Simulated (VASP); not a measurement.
# Sb in VASP: notebook

Sb is run at these levels: PBE; tasks: single point.

All numbers are computed with VASP 6.6.1; they aren't measurements. Logs are shortened: lines on timing, memory, paths and dates and some standing lists are left out, and cuts for length are marked.

### 1 The cell of the first run

Symmetry: Cmmm, No. 65, orthorhombic system. The conventional cell has a = 4.133 Å, b = 4.630 Å, c = 2.924 Å, α = 90.00°, β = 90.00°, γ = 90.00°. Sb (site symmetry mmm) has 6 Sb at 2.92 to 3.10 Å within 3.9 Å.

### 2 Single point, PBE (biaxial strain in the a-b plane: -6.0 %, then relaxed in part)

INCAR

```
ALGO = Fast
EDIFF = 1E-7
ENCUT = 520
GGA = PE
ISIF = 2
ISMEAR = 0
LASPH = T
LCHARG = F
LREAL = F
LWAVE = F
NBANDS = 12
NELM = 60
PREC = Accurate
SIGMA = 0.1
```

KPOINTS

```
k-points
0
Gamma
  14 10 10
```

POSCAR

```
Sb
1.0
    2.9238478988      0.0000000000      0.0028504982
    0.0000000000      4.1326384385      0.0000000000
   -0.0044873148      0.0000000000      4.6303857294
Sb
2
Direct
    0.0000000000      0.7500000000      0.7500000000
    1.0000000000      0.2500000000      0.2500000000
```

Potentials or basis: VASP PAW PBE potentials, release 64 (Sb).

Started as:

```
$ cat potpaw_PBE.64/Sb/POTCAR > POTCAR
$ mpirun -np 1 vasp_std > vasp.out
```

OUTCAR:

```text
EDIFF = 1E-7
   ENCUT = 520
   GGA = PE
   ISIF = 2
   ISMEAR = 0
   LASPH = T
   LREAL = F
   NELM = 60
   PREC = Accurate

 ion  position               nearest neighbor table
   1  0.000  0.750  0.750-   2 3.10   2 3.10   2 3.10   2 3.10
   2  0.000  0.250  0.250-   1 3.10   1 3.10   1 3.10   1 3.10

  LATTYP: Found a simple orthorhombic cell.
 ALAT       =     2.9238492883
 B/A-ratio  =     1.4134238913
 C/A-ratio  =     1.5836616211

  Lattice vectors:

 A1 = (   2.9238478988,   0.0000000000,   0.0028504982)
 A2 = (   0.0000000000,   4.1326384385,   0.0000000000)
 A3 = (  -0.0044873148,   0.0000000000,   4.6303857294)

Analysis of symmetry for initial positions (statically):
=====================================================================
 Subroutine PRICEL returns following result:

  LATTYP: Found a base centered orthorhombic cell.
 ALAT       =     4.1326384385
 B/A-ratio  =     1.1204435066
 C/A-ratio  =     0.7075018373

  Lattice vectors:

 A1 = (   0.0022436574,   2.0663192192,  -2.3151928647)
 A2 = (  -0.0022436574,   2.0663192192,   2.3151928647)
 A3 = (   2.9238478988,   0.0000000000,   0.0028504982)

   2 primitive cells build up your supercell.

 Routine SETGRP: Setting up the symmetry group for a
 simple orthorhombic supercell.

 Subroutine GETGRP returns: Found  8 space group operations
 (whereof  4 operations were pure point group operations)
 out of a pool of  8 trial point group operations.

The static configuration has the point symmetry C_2h.
 The point group associated with its full space group is D_2h.

Analysis of symmetry for dynamics (positions and initial velocities):
=====================================================================
 Subroutine PRICEL returns following result:

  LATTYP: Found a base centered orthorhombic cell.
 ALAT       =     4.1326384385
 B/A-ratio  =     1.1204435066
 C/A-ratio  =     0.7075018373

  Lattice vectors:

 A1 = (   0.0022436574,   2.0663192192,  -2.3151928647)
 A2 = (  -0.0022436574,   2.0663192192,   2.3151928647)
 A3 = (   2.9238478988,   0.0000000000,   0.0028504982)

   2 primitive cells build up your supercell.

 Routine SETGRP: Setting up the symmetry group for a
 simple orthorhombic supercell.

 Subroutine GETGRP returns: Found  8 space group operations
 (whereof  4 operations were pure point group operations)
 out of a pool of  8 trial point group operations.

The dynamic configuration has the point symmetry C_2h.
 The point group associated with its full space group is D_2h.

 Subroutine INISYM returns: Found  8 space group operations
 (whereof  4 operations are pure point group operations),
 and found     2 'primitive' translations

----------------------------------------------------------------------------------------

                                     Primitive cell

  volume of cell :      27.9750

  direct lattice vectors                    reciprocal lattice vectors
     0.002243657  2.066319219 -2.315192865     0.000210547  0.241976165 -0.215964525
    -0.002243657  2.066319219  2.315192865    -0.000210547  0.241976165  0.215964525
     2.923847899  0.000000000  0.002850498     0.342014732  0.000000000  0.000331447

  length of vectors
     3.103191607  3.103191607  2.923849288     0.324334989  0.324334989  0.342014892

  position of ions in fractional coordinates (direct lattice)
     1.000000000  0.500000000  1.000000000

  ion indices of the primitive-cell ions
   primitive index   ion index
                 1           1

----------------------------------------------------------------------------------------

 KPOINTS: k-points

Automatic generation of k-mesh.
 Grid dimensions read from file:
 generate k-points for:   14   10   10

 Generating k-lattice:

  Cartesian coordinates                     Fractional coordinates (reciprocal lattice)
     0.024429624  0.000000000  0.000023675     0.071428571  0.000000000  0.000000000
     0.000000000  0.024197616  0.000000000     0.000000000  0.100000000  0.000000000
    -0.000021055  0.000000000  0.021596453     0.000000000  0.000000000  0.100000000

  Length of vectors
     0.024429635  0.024197616  0.021596463

  Shift w.r.t. Gamma in fractional coordinates (k-lattice)
     0.000000000  0.000000000  0.000000000

 Subroutine IBZKPT returns following result:
 ===========================================

 Found    288 irreducible k-points:

 Following reciprocal coordinates:
            Coordinates               Weight
  0.000000  0.000000  0.000000      1.000000
  0.071429  0.000000  0.000000      2.000000
  0.142857  0.000000 -0.000000      2.000000
  0.214286  0.000000 -0.000000      2.000000
  0.285714  0.000000  0.000000      2.000000
  0.357143  0.000000  0.000000      2.000000
[... 16 lines left out ...]
  0.428571  0.200000 -0.000000      4.000000
  0.500000  0.200000  0.000000      2.000000
 [... further k-points ...]
   k-points           NKPTS =    288   k-points in BZ     NKDIM =    288   number of bands    NBANDS=     12
   number of dos      NEDOS =    301   number of ions     NIONS =      2
   total plane-waves  NPLWV =  27648
   dimension x,y,z NGX =    24 NGY =   32 NGZ =   36
   dimension x,y,z NGXF=    48 NGYF=   64 NGZF=   72
   ions per type =               2
   NGX,Y,Z   is equivalent  to a cutoff of  13.65, 12.87, 12.93 a.u.
   NGXF,Y,Z  is equivalent  to a cutoff of  27.29, 25.75, 25.85 a.u.
 SYSTEM =  unknown system
   PREC   = accura    normal or accurate (medium, high low for compatibility)
   ISTART =      0    job   : 0-new  1-cont  2-samecut
   ICHARG =      2    charge: 1-file 2-atom 10-const
   ISPIN  =      1    spin polarized calculation?
   LNONCOLLINEAR =      F non collinear calculations
   LSORBIT =      F    spin-orbit coupling
   LASPH  =      T    aspherical Exc in radial PAW
   ENCUT  =  520.0 eV  38.22 Ry    6.18 a.u.   5.44  7.68  8.61*2*pi/ulx,y,z
   NELM   =     60;   NELMIN=  2; NELMDL= -5     # of ELM steps
   EDIFF  = 0.1E-06   stopping-criterion for ELM
   LREAL  =      F    real-space projection
   EDIFFG = 0.1E-05   stopping-criterion for IOM
   NSW    =      0    number of steps for IOM
   IBRION =     -1    ionic relax: 0-MD 1-quasi-New 2-CG
   NFREE  =      0    steps in history (QN), initial steepest desc. (CG)
   ISIF   =      2    stress and relaxation
   ISYM   =      2    0-nonsym 1-usesym 2-fastsym
   POTIM  = 0.5000    time-step for ionic-motion
   TEBEG  =    0.0;   TEEND  =   0.0 temperature during run
   PSTRESS=    0.0 pullay stress
   NELECT =      10.0000    total number of electrons
   NUPDOWN=      -1.0000    fix difference up-down
   EMIN   =  10.00;   EMAX   =-10.00  energy-range for DOS
   EFERMI =   0.00;   METHOD = LEGACY
   ISMEAR =     0;   SIGMA  =   0.10  broadening in eV -4-tet -1-fermi 0-gaus
   EFERMI_NEDOS =   21; number of points for ismear=-14 and -15
   IALGO  =     68    algorithm
   IMIX   =      4    mixing-type and parameters
     AMIX     =   0.40;   BMIX     =  1.00
     AMIX_MAG =   1.60;   BMIX_MAG =  1.00
  volume/ion in A,a.u.               =      27.97       188.78
  Fermi-wavevector in a.u.,A,eV,Ry     =   0.922164  1.742638 11.570214  0.850387
  Thomas-Fermi vector in A             =   2.047661
   LORBIT       =      0    0 simple, 1 ext, 2 COOP (PROOUT), +10 PAW based schemes
   GGA     = PE    functional components
   LHFCALC =     F    Hartree Fock is set to
   AEXX    =    0.0000 exact exchange contribution
   IVDW    =     0    specifies the selected vdW correction
   LEPSILON=     F    determine dielectric tensor
   LRPA    =     F    only Hartree local field effects (RPA)
 non-spin polarized calculation
 RMM-DIIS sequential band-by-band and
 Gauss-broadening in eV      SIGMA  =   0.10
  energy-cutoff  :      520.00
  volume of cell :       55.95
 maximum number of plane-waves:      1528
 NGX is ok and might be reduce to    24

 number of electron      10.0000000 magnetization

 number of electron       9.9999999 magnetization

 Free energy of the ion-electron system (eV)
  ---------------------------------------------------
  ext. energy  EPLUGINS =         0.00000000
  ---------------------------------------------------
  free energy    TOTEN  =        -8.04167136 eV

  energy without entropy =       -8.03705347  energy(sigma->0) =       -8.03936242

 E-fermi :   7.9399     XC(G=0):  -9.9046

 val. band max:        7.9326009060   @ k =   0.0000   0.3000   0.0000
 cond. band min:       7.9422388979   @ k =   0.0000   0.2000   0.1000
 fundamental gap:      0.0096379920
 Fermi energy:         7.9399394418

 k-point     1 :       0.0000    0.0000    0.0000
  band No.  band energies     occupation
      1      -4.9422      2.00000
      2      -0.0873      2.00000
      3       3.4227      2.00000
      4       4.7371      2.00000
      5       9.9566      0.00000
      6      10.6398      0.00000
      7      11.1532      0.00000
      8      12.5888      0.00000
      9      14.6818      0.00000
     10      14.9753      0.00000
     11      16.6950      0.00000
     12      17.0918      0.00000

 k-point     2 :       0.0714    0.0000    0.0000
  band No.  band energies     occupation
      1      -4.8534      2.00000
      2       0.0025      2.00000
      3       3.5084      2.00000
      4       4.8233      2.00000
      5      10.0360      0.00000
      6      10.7318      0.00000
      7      11.2452      0.00000
      8      11.4049      0.00000
      9      14.7491      0.00000
     10      15.2988      0.00000
     11      15.7461      0.00000
     12      18.0953      0.00000
[... 301 lines left out ...]
 k-point    23 :       0.4286    0.2000   -0.0000
  band No.  band energies     occupation
      1      -1.7733      2.00000
      2       2.3020      2.00000
      3       2.7165      2.00000
      4       5.8648      2.00000
      5       6.1489      2.00000
      6       7.3306      2.00000
      7      11.7407      0.00000
      8      11.7421      0.00000
      9      12.5712      0.00000
     10      12.6693      0.00000
     11      14.4585      0.00000
     12      16.1849      0.00000

 k-point    24 :       0.5000    0.2000    0.0000
  band No.  band energies     occupation
      1      -1.3992      2.00000
      2       2.1444      2.00000
      3       2.8214      2.00000
      4       5.1937      2.00000
      5       6.3556      2.00000
      6       7.5173      2.00000
      7      11.9749      0.00000
      8      12.0343      0.00000
      9      12.2121      0.00000
     10      12.3044      0.00000
     11      14.7983      0.00000
     12      15.7865      0.00000

 [... further k-points ...]

------------------------ aborting loop because EDIFF is reached ----------------------------------------

  FORCE on cell =-STRESS in cart. coord.  units (eV):
  Direction    XX          YY          ZZ          XY          YZ          ZX
  --------------------------------------------------------------------------------------
  -------------------------------------------------------------------------------------
  Total        4.2732394      1.0008503      0.0013067      0.0000000      0.0000000      0.0041648
  in kB      122.3680489     28.6602484      0.0374182      0.0000000      0.0000000      0.1192621
  external PRESSURE =      50.3552385 kB  Pullay stress =       0.0000000 kB

 VOLUME and BASIS-vectors are now :
 -----------------------------------------------------------------------------
  energy-cutoff  :      520.00
  volume of cell :       55.95
      direct lattice vectors                 reciprocal lattice vectors
     2.923847899  0.000000000  0.002850498     0.342014732  0.000000000  0.000331447
     0.000000000  4.132638438  0.000000000     0.000000000  0.241976165  0.000000000
    -0.004487315  0.000000000  4.630385729    -0.000210547  0.000000000  0.215964525

 POSITION                                       TOTAL-FORCE (eV/Angst)
 -----------------------------------------------------------------------------------
     -0.00337      3.09948      3.47279         0.000000      0.000000      0.000000
     -0.00112      1.03316      1.15760        -0.000000      0.000000     -0.000000
 -----------------------------------------------------------------------------------
    total drift:                               -0.000000      0.000000     -0.000000

  FREE ENERGIE OF THE ION-ELECTRON SYSTEM (eV)
  ---------------------------------------------------
  free  energy   TOTEN  =        -8.0416713628 eV

  energy  without entropy=       -8.0370534698  energy(sigma->0) =       -8.03936242
```

It took 2.1 min on 1 thread of Oxide Virtual Turin-like, shared host; peak memory 0.26 GiB.

What came out:

| Property | Result |
| --- | --- |
| Free energy | -8.0417 eV |
| Pressure | 5.0 GPa |
| Band gap on the k mesh | zero (bands 5 and 6 overlap by 8.03 eV) |

Stress tensor (GPa, compression positive):
```
12.24  0.00  0.01
 0.00  2.87  0.00
 0.01  0.00  0.00
```

Levels at points of the mesh, in eV from the Fermi level:
| k point | band 1 | band 2 | band 3 | band 4 | band 5 | band 6 | band 7 | band 8 | band 9 | band 10 |
| --- | --- | --- | --- | --- | --- | --- | --- | --- | --- | --- |
| (0.00, 0.00, 0.00) | -12.88 | -8.03 | -4.52 | -3.20 | 2.02 | 2.70 | 3.21 | 4.65 | 6.74 | 7.04 |
| (0.50, 0.00, 0.00) | -9.67 | -6.09 | -4.19 | -2.36 | -2.00 | -0.69 | 3.97 | 5.25 | 5.36 | 5.41 |
| (0.00, 0.50, 0.00) | -10.97 | -10.97 | -2.09 | -2.09 | -1.90 | -1.90 | 6.47 | 6.47 | 9.46 | 9.46 |
| (0.50, 0.50, 0.00) | -7.67 | -7.67 | -4.39 | -4.39 | 0.52 | 0.52 | 1.22 | 1.22 | 4.89 | 4.89 |
| (0.00, 0.00, 0.50) | -11.26 | -11.26 | -1.24 | -1.24 | -0.82 | -0.82 | 6.23 | 6.23 | 6.50 | 6.50 |
| (0.50, 0.00, 0.50) | -8.00 | -8.00 | -4.63 | -4.63 | 1.35 | 1.35 | 2.38 | 2.38 | 5.79 | 5.79 |
| (0.00, 0.50, 0.50) | -10.45 | -10.45 | -5.95 | -5.95 | 4.48 | 4.48 | 6.72 | 6.72 | 8.51 | 8.51 |
| (0.50, 0.50, 0.50) | -7.01 | -7.01 | -4.11 | -4.11 | -3.33 | -3.33 | 2.05 | 2.05 | 7.22 | 7.22 |

Caveat: the cell differs from its parent crystal (biaxial strain in the a-b plane: -6.0 %, then relaxed in part); the stress differs along the axes, from 0 to 12 GPa; spin-orbit coupling is left out, which moves the levels of the heavy elements.

(Continued in part 2 of 2.)
